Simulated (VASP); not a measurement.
# NbCd3 (P4/mmm) in VASP: single point with PBE

Aim: the single point of NbCd3 with PBE.

All numbers are computed with VASP 6.6.1; they aren't measurements. Logs are shortened: lines on timing, memory, paths and dates and some standing lists are left out, and cuts for length are marked.

## (1) The cell of the first run

It takes space group P4/mmm (No. 123, tetragonal). Conventional cell: a = 2.944 Å, b = 2.944 Å, c = 9.412 Å, α = 90.00°, β = 90.00°, γ = 90.00°. Nb (site symmetry 4/mmm) has 4 Nb at 2.94 Å and 8 Cd at 3.06 Å within 3.9 Å. Cd (site symmetry 4mm) has 8 Cd at 2.94 to 3.23 Å and 4 Nb at 3.06 Å within 3.9 Å. Within 3.9 Å of Cd (site symmetry 4/mmm) lie 12 Cd at 2.94 to 3.23 Å.

The cell was generated, and may not be a known phase.

## (2) Single point, PBE

The input, INCAR:

```
SYSTEM = NbCd3
PREC = Accurate ; ENCUT = 500
EDIFF = 1E-6 ; ISMEAR = 0
SIGMA = 0.2 ; LREAL = .FALSE.
LASPH = .TRUE. ; NELM = 120
ALGO = Normal ; ISIF = 2
LWAVE = .FALSE. ; LCHARG = .FALSE.
GGA = PE ; NBANDS = 32
GGA_COMPAT = .FALSE.
```

The input, KPOINTS:

```
Automatic mesh
0
G
  6 6 3
  0 0 0
```

The input, POSCAR:

```
NbCd3
1.0
    2.9440251674      0.0000000000      0.0000000000
    0.0000000000      2.9440251674      0.0000000000
    0.0000000000      0.0000000000      9.4118108866
Nb Cd
1 3
Direct
    0.5000000000      0.5000000000      0.5000000000
    0.0000000000      0.0000000000      0.7381417703
    0.0000000000      0.0000000000      0.2618582297
    0.5000000000      0.5000000000      0.0000000000
```

Potentials or basis: VASP PAW PBE potentials, release 64 (Nb_sv, Cd).

Launch:

```sh
cat potpaw_PBE.64/Nb_sv/POTCAR potpaw_PBE.64/Cd/POTCAR > POTCAR
mpirun -np 1 vasp_std > vasp.out
```

OUTCAR:

```text
SYSTEM = NbCd3
   PREC = Accurate
   ENCUT = 500
   EDIFF = 1E-6
   ISMEAR = 0
   LREAL = .FALSE.
   LASPH = .TRUE.
   NELM = 120
   ISIF = 2
   GGA = PE

 ion  position               nearest neighbor table
   1  0.500  0.500  0.500-   2 3.06   3 3.06   2 3.06   3 3.06   2 3.06   3 3.06   2 3.06   3 3.06

   2  0.000  0.000  0.738-   1 3.06   1 3.06   1 3.06   1 3.06   4 3.23   4 3.23   4 3.23   4 3.23

   3  0.000  0.000  0.262-   1 3.06   1 3.06   1 3.06   1 3.06   4 3.23   4 3.23   4 3.23   4 3.23

   4  0.500  0.500  0.000-   2 3.23   3 3.23   2 3.23   3 3.23   2 3.23   3 3.23   2 3.23   3 3.23

  LATTYP: Found a simple tetragonal cell.
 ALAT       =     2.9440251674
 C/A-ratio  =     3.1969193031

  Lattice vectors:

 A1 = (   2.9440251674,   0.0000000000,   0.0000000000)
 A2 = (   0.0000000000,   2.9440251674,   0.0000000000)
 A3 = (   0.0000000000,   0.0000000000,   9.4118108866)

Analysis of symmetry for initial positions (statically):
=====================================================================
 Subroutine PRICEL returns:
 Original cell was already a primitive cell.

 Routine SETGRP: Setting up the symmetry group for a
 simple tetragonal supercell.

 Subroutine GETGRP returns: Found 16 space group operations
 (whereof 16 operations were pure point group operations)
 out of a pool of 16 trial point group operations.

The static configuration has the point symmetry D_4h.

Analysis of symmetry for dynamics (positions and initial velocities):
=====================================================================
 Subroutine PRICEL returns:
 Original cell was already a primitive cell.

 Routine SETGRP: Setting up the symmetry group for a
 simple tetragonal supercell.

 Subroutine GETGRP returns: Found 16 space group operations
 (whereof 16 operations were pure point group operations)
 out of a pool of 16 trial point group operations.

The dynamic configuration has the point symmetry D_4h.

 Subroutine INISYM returns: Found 16 space group operations
 (whereof 16 operations are pure point group operations),
 and found     1 'primitive' translations

----------------------------------------------------------------------------------------

                                     Primitive cell

  volume of cell :      81.5748

  direct lattice vectors                    reciprocal lattice vectors
     2.944025167  0.000000000  0.000000000     0.339671009  0.000000000  0.000000000
     0.000000000  2.944025167  0.000000000     0.000000000  0.339671009  0.000000000
     0.000000000  0.000000000  9.411810887     0.000000000  0.000000000  0.106249479

  length of vectors
     2.944025167  2.944025167  9.411810887     0.339671009  0.339671009  0.106249479

  position of ions in fractional coordinates (direct lattice)
     0.500000000  0.500000000  0.500000000
     0.000000000  0.000000000  0.738141770
     0.000000000  0.000000000  0.261858230
     0.500000000  0.500000000  0.000000000

  ion indices of the primitive-cell ions
   primitive index   ion index
                 1           1
                 2           2
                 3           3
                 4           4

----------------------------------------------------------------------------------------

 KPOINTS: Automatic mesh

Automatic generation of k-mesh.
 Grid dimensions read from file:
 generate k-points for:    6    6    3

 Generating k-lattice:

  Cartesian coordinates                     Fractional coordinates (reciprocal lattice)
     0.056611835  0.000000000  0.000000000     0.166666667  0.000000000  0.000000000
     0.000000000  0.056611835  0.000000000     0.000000000  0.166666667  0.000000000
     0.000000000  0.000000000  0.035416493     0.000000000  0.000000000  0.333333333

  Length of vectors
     0.056611835  0.056611835  0.035416493

  Shift w.r.t. Gamma in fractional coordinates (k-lattice)
     0.000000000  0.000000000  0.000000000

 Subroutine IBZKPT returns following result:
 ===========================================

 Found     20 irreducible k-points:

 Following reciprocal coordinates:
            Coordinates               Weight
  0.000000  0.000000  0.000000      1.000000
  0.166667  0.000000  0.000000      4.000000
  0.333333  0.000000  0.000000      4.000000
  0.500000  0.000000  0.000000      2.000000
  0.166667  0.166667  0.000000      4.000000
  0.333333  0.166667  0.000000      8.000000
[... 12 lines left out ...]
  0.500000  0.333333  0.333333      8.000000
  0.500000  0.500000  0.333333      2.000000
   k-points           NKPTS =     20   k-points in BZ     NKDIM =     20   number of bands    NBANDS=     32
   number of dos      NEDOS =    301   number of ions     NIONS =      4
   total plane-waves  NPLWV =  40320
   dimension x,y,z NGX =    24 NGY =   24 NGZ =   70
   dimension x,y,z NGXF=    48 NGYF=   48 NGZF=  140
   ions per type =               1   3
   NGX,Y,Z   is equivalent  to a cutoff of  13.55, 13.55, 12.36 a.u.
   NGXF,Y,Z  is equivalent  to a cutoff of  27.11, 27.11, 24.73 a.u.
 SYSTEM =  NbCd3
   PREC   = accura    normal or accurate (medium, high low for compatibility)
   ISTART =      0    job   : 0-new  1-cont  2-samecut
   ICHARG =      2    charge: 1-file 2-atom 10-const
   ISPIN  =      1    spin polarized calculation?
   LNONCOLLINEAR =      F non collinear calculations
   LSORBIT =      F    spin-orbit coupling
   LASPH  =      T    aspherical Exc in radial PAW
   ENCUT  =  500.0 eV  36.75 Ry    6.06 a.u.   5.37  5.37 17.16*2*pi/ulx,y,z
   NELM   =    120;   NELMIN=  2; NELMDL= -5     # of ELM steps
   EDIFF  = 0.1E-05   stopping-criterion for ELM
   LREAL  =      F    real-space projection
   EDIFFG = 0.1E-04   stopping-criterion for IOM
   NSW    =      0    number of steps for IOM
   IBRION =     -1    ionic relax: 0-MD 1-quasi-New 2-CG
   NFREE  =      0    steps in history (QN), initial steepest desc. (CG)
   ISIF   =      2    stress and relaxation
   ISYM   =      2    0-nonsym 1-usesym 2-fastsym
   POTIM  = 0.5000    time-step for ionic-motion
   TEBEG  =    0.0;   TEEND  =   0.0 temperature during run
   PSTRESS=    0.0 pullay stress
   NELECT =      49.0000    total number of electrons
   NUPDOWN=      -1.0000    fix difference up-down
   EMIN   =  10.00;   EMAX   =-10.00  energy-range for DOS
   EFERMI =   0.00;   METHOD = LEGACY
   ISMEAR =     0;   SIGMA  =   0.20  broadening in eV -4-tet -1-fermi 0-gaus
   EFERMI_NEDOS =   21; number of points for ismear=-14 and -15
   IALGO  =     38    algorithm
   IMIX   =      4    mixing-type and parameters
     AMIX     =   0.40;   BMIX     =  1.00
     AMIX_MAG =   1.60;   BMIX_MAG =  1.00
  volume/ion in A,a.u.               =      20.39       137.62
  Fermi-wavevector in a.u.,A,eV,Ry     =   1.381300  2.610279 25.959788  1.907991
  Thomas-Fermi vector in A             =   2.506097
   LORBIT       =      0    0 simple, 1 ext, 2 COOP (PROOUT), +10 PAW based schemes
   GGA     = PE    functional components
   LHFCALC =     F    Hartree Fock is set to
   AEXX    =    0.0000 exact exchange contribution
   IVDW    =     0    specifies the selected vdW correction
   LEPSILON=     F    determine dielectric tensor
   LRPA    =     F    only Hartree local field effects (RPA)
 non-spin polarized calculation
 Gauss-broadening in eV      SIGMA  =   0.20
  energy-cutoff  :      500.00
  volume of cell :       81.57
 maximum number of plane-waves:      2095
 NGX is ok and might be reduce to    24

 number of electron      49.0000004 magnetization

 Free energy of the ion-electron system (eV)
  ---------------------------------------------------
  ext. energy  EPLUGINS =         0.00000000
  ---------------------------------------------------
  free energy    TOTEN  =       -12.01933886 eV

  energy without entropy =      -11.96601383  energy(sigma->0) =      -11.99267634

 E-fermi :   4.8322     XC(G=0): -11.4725

 val. band max:        4.8241491080   @ k =   0.1667   0.1667   0.3333
 cond. band min:       4.9019868758   @ k =   0.3333   0.1667   0.3333
 fundamental gap:      0.0778377678
 Fermi energy:         4.8321990634

 k-point     1 :       0.0000    0.0000    0.0000
  band No.  band energies     occupation
      1     -49.9611      2.00000
      2     -26.1830      2.00000
      3     -25.5666      2.00000
      4     -25.5666      2.00000
      5      -5.1154      2.00000
      6      -4.8530      2.00000
[... 24 lines left out ...]
     31      13.9671      0.00000
     32      14.0924      0.00000

 k-point     2 :       0.1667    0.0000    0.0000
  band No.  band energies     occupation
      1     -49.9427      2.00000
      2     -26.1619      2.00000
      3     -25.7497      2.00000
      4     -25.5509      2.00000
      5      -4.9877      2.00000
      6      -4.6908      2.00000
[... 24 lines left out ...]
     31      12.6219      0.00000
     32      13.7196      0.00000

 k-point     3 :       0.3333    0.0000    0.0000
  band No.  band energies     occupation
      1     -49.9056      2.00000
      2     -26.1192      2.00000
      3     -26.1027      2.00000
      4     -25.5193      2.00000
      5      -4.8374      2.00000
      6      -4.6641      2.00000
[... 24 lines left out ...]
     31       9.2711      0.00000
     32      10.3195      0.00000

 k-point     4 :       0.5000    0.0000    0.0000
  band No.  band energies     occupation
      1     -49.8869      2.00000
      2     -26.2731      2.00000
      3     -26.0978      2.00000
      4     -25.5033      2.00000
      5      -4.7887      2.00000
      6      -4.7736      2.00000
[... 24 lines left out ...]
     31       9.7370      0.00000
     32      10.0693      0.00000

 k-point     5 :       0.1667    0.1667    0.0000
  band No.  band energies     occupation
      1     -49.9244      2.00000
      2     -26.1411      2.00000
      3     -25.7388      2.00000
      4     -25.7249      2.00000
      5      -4.7538      2.00000
      6      -4.5578      2.00000
[... 444 lines left out ...]
     31       9.4066      0.00000
     32      11.5191      0.00000

 k-point    18 :       0.3333    0.3333    0.3333
  band No.  band energies     occupation
      1     -49.8513      2.00000
      2     -26.0589      2.00000
      3     -26.0436      2.00000
      4     -26.0304      2.00000
      5      -4.6389      2.00000
      6      -4.6062      2.00000
[... 24 lines left out ...]
     31       9.3303      0.00000
     32      10.2582      0.00000

 k-point    19 :       0.5000    0.3333    0.3333
  band No.  band energies     occupation
      1     -49.8330      2.00000
      2     -26.2020      2.00000
      3     -26.0386      2.00000
      4     -26.0149      2.00000
      5      -4.7862      2.00000
      6      -4.7212      2.00000
[... 24 lines left out ...]
     31       9.9656      0.00000
     32      10.8031      0.00000

 k-point    20 :       0.5000    0.5000    0.3333
  band No.  band energies     occupation
      1     -49.8149      2.00000
      2     -26.1781      2.00000
      3     -26.1781      2.00000
      4     -26.0187      2.00000
      5      -4.9604      2.00000
      6      -4.7885      2.00000
[... 24 lines left out ...]
     31      10.2571      0.00000
     32      10.4838      0.00000

------------------------ aborting loop because EDIFF is reached ----------------------------------------

  FORCE on cell =-STRESS in cart. coord.  units (eV):
  Direction    XX          YY          ZZ          XY          YZ          ZX
  --------------------------------------------------------------------------------------
  -------------------------------------------------------------------------------------
  Total        0.4690496      0.4690496     -0.0102834      0.0000000     -0.0000000      0.0000000
  in kB        9.2124064      9.2124064     -0.2019722      0.0000000     -0.0000000      0.0000000
  external PRESSURE =       6.0742802 kB  Pullay stress =       0.0000000 kB

 VOLUME and BASIS-vectors are now :
 -----------------------------------------------------------------------------
  energy-cutoff  :      500.00
  volume of cell :       81.57
      direct lattice vectors                 reciprocal lattice vectors
     2.944025167  0.000000000  0.000000000     0.339671009  0.000000000  0.000000000
     0.000000000  2.944025167  0.000000000     0.000000000  0.339671009  0.000000000
     0.000000000  0.000000000  9.411810887     0.000000000  0.000000000  0.106249479

 POSITION                                       TOTAL-FORCE (eV/Angst)
 -----------------------------------------------------------------------------------
      1.47201      1.47201      4.70591         0.000000      0.000000      0.000000
      0.00000      0.00000      6.94725        -0.000000     -0.000000      0.015700
      0.00000      0.00000      2.46456         0.000000     -0.000000     -0.015700
      1.47201      1.47201      0.00000         0.000000      0.000000      0.000000
 -----------------------------------------------------------------------------------
    total drift:                                0.000000     -0.000000     -0.000000

  FREE ENERGIE OF THE ION-ELECTRON SYSTEM (eV)
  ---------------------------------------------------
  free  energy   TOTEN  =       -12.0193388560 eV

  energy  without entropy=      -11.9660138304  energy(sigma->0) =      -11.99267634
```

Run time: 41 s. Hardware: 1 thread of Intel Xeon (Emerald Rapids), shared host; peak memory 0.21 GiB.

What came out:

* Free energy: -12.0193 eV
* Pressure: 0.6 GPa
* Largest force: 0.016 eV/Å
* Band gap on the k mesh: zero (an odd number of electrons rules out a gap without spin polarisation)

Forces in eV/Å, atoms in the order of the input:
```
Nb   0.000  0.000  0.000
Cd   0.000  0.000  0.016
Cd   0.000  0.000 -0.016
Cd   0.000  0.000  0.000
```

Levels at points of the mesh, in eV from the Fermi level:
```
           k point  band 23  band 24  band 25  band 26  band 27  band 28
(0.00, 0.00, 0.00)    -1.75    -1.74    -0.97     2.17     2.17     2.75
(0.50, 0.00, 0.00)    -1.96    -1.33    -1.08    -0.11     0.97     1.65
(0.50, 0.50, 0.00)     0.37     0.37     1.34     3.01     3.22     3.42
```

The gap in the log of VASP goes by the Fermi energy; the results here count the filled bands.